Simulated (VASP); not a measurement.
# Si7Mo (Amm2) in VASP: single point with PBE

Aim: the single point of Si7Mo with PBE.

Everything below comes from runs of VASP 6.6.1. Logs are shortened: lines on timing, memory, paths and dates and some standing lists are left out, and cuts for length are marked.

### Step 1. The cell of the first run

Symmetry: Amm2, No. 38, orthorhombic system. The conventional cell has a = 6.413 Å, b = 7.381 Å, c = 5.444 Å, α = 90.00°, β = 90.00°, γ = 90.00°. Si (site symmetry 1) has 7 Si at 2.44 to 3.16 Å and 2 Mo at 2.58 to 2.63 Å within 3.2 Å. Within 3.4 Å of Si (site symmetry mm2) lie 14 Si at 2.54 to 3.33 Å and 2 Mo at 3.22 Å. Si (site symmetry m) has 9 Si at 2.35 to 3.03 Å within 3.1 Å. Mo (site symmetry mm2) has 10 Si at 2.58 to 3.22 Å within 3.4 Å.

The cell was generated, and may not be a known phase.

### Step 2. Single point, PBE, collinear spin

File INCAR:

```
PREC     = Accurate       # precision mode
ENCUT    = 500            # plane-wave cutoff, eV
EDIFF    = 1E-6           # SCF threshold, eV
ISMEAR   = 0              # smearing method
SIGMA    = 0.1            # smearing width, eV
LREAL    = False          # projectors in reciprocal space
LASPH    = True           # aspherical terms in the spheres
NELM     = 200            # most SCF steps
ALGO     = Normal         # electronic algorithm
ISIF     = 2              # what is computed and relaxed
LWAVE    = False          # write WAVECAR
LCHARG   = True           # write CHGCAR
ISPIN    = 2              # spin polarisation
MAGMOM   = 0 0 0 0 0 0 0 1 # initial moments
LORBIT   = 11             # projections on sites
LMAXMIX  = 4              # l up to which the mixer works
GGA      = PE             # functional
LELF     = True           # ELF
LVHAR    = True         
NBANDS   = 35             # bands
GGA_COMPAT= False
```

File KPOINTS:

```
Automatic mesh
0
Gamma
  4 4 4
```

File POSCAR:

```
Si7Mo
1.0
    6.4125099990      0.0000000000      0.0000000000
    0.0000000000      3.6905040496      2.7220812050
    0.0000000000     -3.6905040496      2.7220812050
Si Mo
7 1
Direct
    0.1899793616      0.3468323430      0.8794716925
    0.8100206384      0.8794716925      0.3468323430
    0.1899793616      0.8794716925      0.3468323430
    0.8100206384      0.3468323430      0.8794716925
    0.5000000000      0.7924004048      0.7924004048
    0.5000000000      0.2049447855      0.5238209301
    0.5000000000      0.5238209301      0.2049447855
    0.0000000000      0.8415805987      0.8415805987
```

Potentials or basis: VASP PAW PBE potentials, release 64 (Si, Mo_sv).

Command:

```bash
cat potpaw_PBE.64/Si/POTCAR potpaw_PBE.64/Mo_sv/POTCAR > POTCAR
mpirun -np 1 vasp_std > vasp.out
```

OUTCAR:

```text
PREC = Accurate
   ENCUT = 500
   EDIFF = 1E-6
   ISMEAR = 0
   LREAL = False
   LASPH = True
   NELM = 200
   ISIF = 2
   ISPIN = 2
   LORBIT = 11
   GGA = PE

 ion  position               nearest neighbor table
   1  0.190  0.347  0.879-   4 2.44   7 2.47   6 2.53   8 2.58   8 2.63   3 2.73   3 2.73   5 2.96

   2  0.810  0.879  0.347-   3 2.44   6 2.47   7 2.53   8 2.58   8 2.63   4 2.73   4 2.73   5 2.96

   3  0.190  0.879  0.347-   2 2.44   6 2.47   7 2.53   8 2.58   8 2.63   1 2.73   1 2.73   5 2.96

   4  0.810  0.347  0.879-   1 2.44   7 2.47   6 2.53   8 2.58   8 2.63   2 2.73   2 2.73   5 2.96

   5  0.500  0.792  0.792-   6 2.54   7 2.54   7 2.61   6 2.61   1 2.96   2 2.96   3 2.96   4 2.96
                             8 3.22   8 3.22
   6  0.500  0.205  0.524-   7 2.35   3 2.47   2 2.47   4 2.53   1 2.53   5 2.54   5 2.61   7 3.03
                             7 3.03
   7  0.500  0.524  0.205-   6 2.35   4 2.47   1 2.47   2 2.53   3 2.53   5 2.54   5 2.61   6 3.03
                             6 3.03
   8  0.000  0.842  0.842-   1 2.58   4 2.58   2 2.58   3 2.58   1 2.63   2 2.63   3 2.63   4 2.63
                             5 3.22   5 3.22

  LATTYP: Found a base centered orthorhombic cell.
 ALAT       =     5.4441624100
 B/A-ratio  =     1.3557655969
 C/A-ratio  =     1.1778689753

  Lattice vectors:

 A1 = (   0.0000000000,   3.6905040496,   2.7220812050)
 A2 = (   0.0000000000,  -3.6905040496,   2.7220812050)
 A3 = (   6.4125099990,   0.0000000000,   0.0000000000)

Analysis of symmetry for initial positions (statically):
=====================================================================
 Subroutine PRICEL returns:
 Original cell was already a primitive cell.

 Routine SETGRP: Setting up the symmetry group for a
 base centered orthorhombic supercell.

 Subroutine GETGRP returns: Found  4 space group operations
 (whereof  4 operations were pure point group operations)
 out of a pool of  8 trial point group operations.

The static configuration has the point symmetry C_2v.

Analysis of symmetry for dynamics (positions and initial velocities):
=====================================================================
 Subroutine PRICEL returns:
 Original cell was already a primitive cell.

 Routine SETGRP: Setting up the symmetry group for a
 base centered orthorhombic supercell.

 Subroutine GETGRP returns: Found  4 space group operations
 (whereof  4 operations were pure point group operations)
 out of a pool of  8 trial point group operations.

The dynamic configuration has the point symmetry C_2v.

Analysis of structural, dynamic, and magnetic symmetry:
=====================================================================
 Subroutine PRICEL returns:
 Original cell was already a primitive cell.

 Routine SETGRP: Setting up the symmetry group for a
 base centered orthorhombic supercell.

 Subroutine GETGRP returns: Found  4 space group operations
 (whereof  4 operations were pure point group operations)
 out of a pool of  8 trial point group operations.

The overall configuration has the point symmetry C_2v.

 Subroutine INISYM returns: Found  4 space group operations
 (whereof  4 operations are pure point group operations),
 and found     1 'primitive' translations

----------------------------------------------------------------------------------------

                                     Primitive cell

  volume of cell :     128.8382

  direct lattice vectors                    reciprocal lattice vectors
     6.412509999  0.000000000  0.000000000     0.155945176  0.000000000  0.000000000
     0.000000000  3.690504050  2.722081205     0.000000000  0.135482848  0.183682985
     0.000000000 -3.690504050  2.722081205     0.000000000 -0.135482848  0.183682985

  length of vectors
     6.412509999  4.585798319  4.585798319     0.155945176  0.228243381  0.228243381

  position of ions in fractional coordinates (direct lattice)
     0.189979362  0.346832343  0.879471692
     0.810020638  0.879471692  0.346832343
     0.189979362  0.879471692  0.346832343
     0.810020638  0.346832343  0.879471692
     0.500000000  0.792400405  0.792400405
[... 66 lines left out ...]
   total plane-waves  NPLWV =  62208
   dimension x,y,z NGX =    48 NGY =   36 NGZ =   36
   dimension x,y,z NGXF=    96 NGYF=   72 NGZF=   72
   ions per type =               7   1
   NGX,Y,Z   is equivalent  to a cutoff of  12.44, 13.05, 13.05 a.u.
   NGXF,Y,Z  is equivalent  to a cutoff of  24.89, 26.10, 26.10 a.u.
 SYSTEM =  unknown system
   PREC   = accura    normal or accurate (medium, high low for compatibility)
   ISTART =      0    job   : 0-new  1-cont  2-samecut
   ICHARG =      2    charge: 1-file 2-atom 10-const
   ISPIN  =      2    spin polarized calculation?
   LNONCOLLINEAR =      F non collinear calculations
   LSORBIT =      F    spin-orbit coupling
   LASPH  =      T    aspherical Exc in radial PAW
   ENCUT  =  500.0 eV  36.75 Ry    6.06 a.u.  11.69  8.36  8.36*2*pi/ulx,y,z
   NELM   =    200;   NELMIN=  2; NELMDL= -5     # of ELM steps
   EDIFF  = 0.1E-05   stopping-criterion for ELM
   LREAL  =      F    real-space projection
   EDIFFG = 0.1E-04   stopping-criterion for IOM
   NSW    =      0    number of steps for IOM
   IBRION =     -1    ionic relax: 0-MD 1-quasi-New 2-CG
   NFREE  =      0    steps in history (QN), initial steepest desc. (CG)
   ISIF   =      2    stress and relaxation
   ISYM   =      2    0-nonsym 1-usesym 2-fastsym
   POTIM  = 0.5000    time-step for ionic-motion
   TEBEG  =    0.0;   TEEND  =   0.0 temperature during run
   PSTRESS=    0.0 pullay stress
   NELECT =      42.0000    total number of electrons
   NUPDOWN=      -1.0000    fix difference up-down
   EMIN   =  10.00;   EMAX   =-10.00  energy-range for DOS
   EFERMI =   0.00;   METHOD = LEGACY
   ISMEAR =     0;   SIGMA  =   0.10  broadening in eV -4-tet -1-fermi 0-gaus
   EFERMI_NEDOS =   21; number of points for ismear=-14 and -15
   IALGO  =     38    algorithm
   IMIX   =      4    mixing-type and parameters
     AMIX     =   0.40;   BMIX     =  1.00
     AMIX_MAG =   1.60;   BMIX_MAG =  1.00
  volume/ion in A,a.u.               =      16.10       108.68
  Fermi-wavevector in a.u.,A,eV,Ry     =   1.126704  2.129161 17.272063  1.269461
  Thomas-Fermi vector in A             =   2.263387
   LORBIT       =     11    0 simple, 1 ext, 2 COOP (PROOUT), +10 PAW based schemes
   GGA     = PE    functional components
   LHFCALC =     F    Hartree Fock is set to
   AEXX    =    0.0000 exact exchange contribution
   IVDW    =     0    specifies the selected vdW correction
   LEPSILON=     F    determine dielectric tensor
   LRPA    =     F    only Hartree local field effects (RPA)
 spin polarized calculation
 Gauss-broadening in eV      SIGMA  =   0.10
  energy-cutoff  :      500.00
  volume of cell :      128.84
 maximum number of plane-waves:      3290
 NGX is ok and might be reduce to    48

 number of electron      42.0000004 magnetization       0.0008687

 Free energy of the ion-electron system (eV)
  ---------------------------------------------------
  ext. energy  EPLUGINS =         0.00000000
  ---------------------------------------------------
  free energy    TOTEN  =       -46.41382191 eV

  energy without entropy =      -46.39465418  energy(sigma->0) =      -46.40423804

 E-fermi :   8.5980     XC(G=0): -10.8897

 val. band max:        8.5643287453   @ k =   0.0000   0.5000   0.5000
 cond. band min:       8.6027604046   @ k =   0.0000   0.2500   0.2500
 fundamental gap:      0.0384316593
 Fermi energy:         8.5979704028

 spin component 1

 k-point     1 :       0.0000    0.0000    0.0000
  band No.  band energies     occupation
      1     -51.5964      1.00000
      2     -25.8605      1.00000
      3     -25.7290      1.00000
      4     -25.6465      1.00000
      5      -4.6278      1.00000
      6      -0.8088      1.00000
[... 745 lines left out ...]
     32      14.5664      0.00000
     33      15.4211      0.00000
 Fermi energy:         8.5979704028

 spin component 2

 k-point     1 :       0.0000    0.0000    0.0000
  band No.  band energies     occupation
      1     -51.5961      1.00000
      2     -25.8603      1.00000
      3     -25.7286      1.00000
      4     -25.6462      1.00000
      5      -4.6278      1.00000
      6      -0.8087      1.00000
[... 745 lines left out ...]
     32      14.5665      0.00000
     33      15.4213      0.00000
 [bands above 33 left out]

------------------------ aborting loop because EDIFF is reached ----------------------------------------

  FORCE on cell =-STRESS in cart. coord.  units (eV):
  Direction    XX          YY          ZZ          XY          YZ          ZX
  --------------------------------------------------------------------------------------
  -------------------------------------------------------------------------------------
  Total        1.2217126     -0.6225419     -0.9460502      0.0000000      0.0000000      0.0000000
  in kB       15.1926956     -7.7416651    -11.7646751      0.0000000      0.0000000      0.0000000
  external PRESSURE =      -1.4378815 kB  Pullay stress =       0.0000000 kB

 VOLUME and BASIS-vectors are now :
 -----------------------------------------------------------------------------
  energy-cutoff  :      500.00
  volume of cell :      128.84
      direct lattice vectors                 reciprocal lattice vectors
     6.412509999  0.000000000  0.000000000     0.155945176  0.000000000  0.000000000
     0.000000000  3.690504050  2.722081205     0.000000000  0.135482848  0.183682985
     0.000000000 -3.690504050  2.722081205     0.000000000 -0.135482848  0.183682985

 POSITION                                       TOTAL-FORCE (eV/Angst)
 -----------------------------------------------------------------------------------
      1.21824     -1.96571      3.33810         0.014542     -0.024291     -0.000064
      5.19427      1.96571      3.33810        -0.014542      0.024291     -0.000064
      1.21824      1.96571      3.33810         0.014542      0.024291     -0.000064
      5.19427     -1.96571      3.33810        -0.014542     -0.024291     -0.000064
      3.20625      0.00000      4.31396         0.000000     -0.000000      0.056981
      3.20625     -1.17681      1.98376         0.000000      0.000879     -0.009731
      3.20625      1.17681      1.98376         0.000000     -0.000879     -0.009731
      0.00000      0.00000      4.58170         0.000000     -0.000000     -0.037263
 -----------------------------------------------------------------------------------
    total drift:                                0.000000     -0.000000     -0.000328

  FREE ENERGIE OF THE ION-ELECTRON SYSTEM (eV)
  ---------------------------------------------------
  free  energy   TOTEN  =       -46.4138219065 eV

  energy  without entropy=      -46.3946541785  energy(sigma->0) =      -46.40423804

 total charge

# of ion       s       p       d       tot
------------------------------------------
    1        0.791   0.803   0.000   1.594
    2        0.791   0.803   0.000   1.594
    3        0.791   0.803   0.000   1.594
    4        0.791   0.803   0.000   1.594
    5        0.864   0.656   0.000   1.521
    6        0.791   0.851   0.000   1.641
    7        0.791   0.851   0.000   1.641
    8        2.295   6.174   4.066  12.536
--------------------------------------------------
tot          7.907  11.743   4.066  23.715

 magnetization (x)

# of ion       s       p       d       tot
------------------------------------------
    1       -0.000   0.000   0.000   0.000
    2       -0.000   0.000   0.000   0.000
    3       -0.000   0.000   0.000   0.000
    4       -0.000   0.000   0.000   0.000
    5       -0.000  -0.000   0.000  -0.000
    6       -0.000   0.000   0.000   0.000
    7       -0.000   0.000   0.000   0.000
    8        0.000   0.000   0.000   0.000
--------------------------------------------------
tot         -0.000   0.000   0.000   0.000
```

Run time: 2 min. Hardware: 1 thread of Oxide Virtual Turin-like, shared host; peak memory 0.31 GiB.

Results:

```yaml
Free_energy: -46.4138 eV
Pressure: -0.1 GPa
Largest_force: 0.057 eV/Å
Band_gap_on_the_k_mesh: zero (filled and empty bands overlap)
Net_moment: 0.00 μB per cell
Valence_electrons_inside_the_program's_atomic_spheres: Si 1.59, 1.52, 1.64 (each value once); Mo 12.54
```

Forces in eV/Å, atoms in the order of the input:
```
Si   0.015 -0.024  0.000
Si  -0.015  0.024  0.000
Si   0.015  0.024  0.000
Si  -0.015 -0.024  0.000
Si   0.000  0.000  0.057
Si   0.000  0.001 -0.010
Si   0.000 -0.001 -0.010
Mo   0.000  0.000 -0.037
```

Levels at points of the mesh, in eV from the Fermi level:
Spin up:
```csv
k point,band 18,band 19,band 20,band 21,band 22,band 23,band 24,band 25
"(0.00, 0.00, 0.00)",-1.95,-1.46,-1.00,-0.64,0.38,0.61,0.84,1.76
"(0.50, 0.00, 0.00)",-1.39,-1.02,-0.97,-0.54,-0.49,-0.44,1.39,1.79
"(0.00, 0.50, 0.00)",-0.88,-0.63,-0.49,-0.22,1.04,1.24,1.51,2.06
"(0.50, 0.50, 0.00)",-1.80,-1.77,-0.53,-0.49,0.11,1.24,2.00,2.71
"(0.00, 0.50, 0.50)",-1.16,-0.03,0.65,1.16,1.16,2.56,2.57,2.79
"(0.50, 0.50, 0.50)",-1.19,-0.99,-0.70,-0.11,0.67,2.12,2.16,2.47
```
Spin down:
| k point | band 17 | band 18 | band 19 | band 20 | band 21 | band 22 | band 23 | band 24 | band 25 | band 26 |
| --- | --- | --- | --- | --- | --- | --- | --- | --- | --- | --- |
| (0.00, 0.00, 0.00) | -2.19 | -1.95 | -1.46 | -1.00 | -0.64 | 0.38 | 0.61 | 0.84 | 1.76 | 3.35 |
| (0.50, 0.00, 0.00) | -1.71 | -1.39 | -1.02 | -0.97 | -0.54 | -0.49 | -0.44 | 1.39 | 1.79 | 2.84 |
| (0.00, 0.50, 0.00) | -1.55 | -0.87 | -0.63 | -0.49 | -0.22 | 1.04 | 1.24 | 1.51 | 2.06 | 2.30 |
| (0.50, 0.50, 0.00) | -2.24 | -1.80 | -1.77 | -0.53 | -0.49 | 0.11 | 1.24 | 2.00 | 2.71 | 2.93 |
| (0.00, 0.50, 0.50) | -2.10 | -1.16 | -0.03 | 0.65 | 1.16 | 1.16 | 2.56 | 2.57 | 2.79 | 2.94 |
| (0.50, 0.50, 0.50) | -1.64 | -1.18 | -0.99 | -0.70 | -0.11 | 0.67 | 2.12 | 2.16 | 2.47 | 3.16 |

The gap in the log of VASP goes by the Fermi energy; the results here count the filled bands.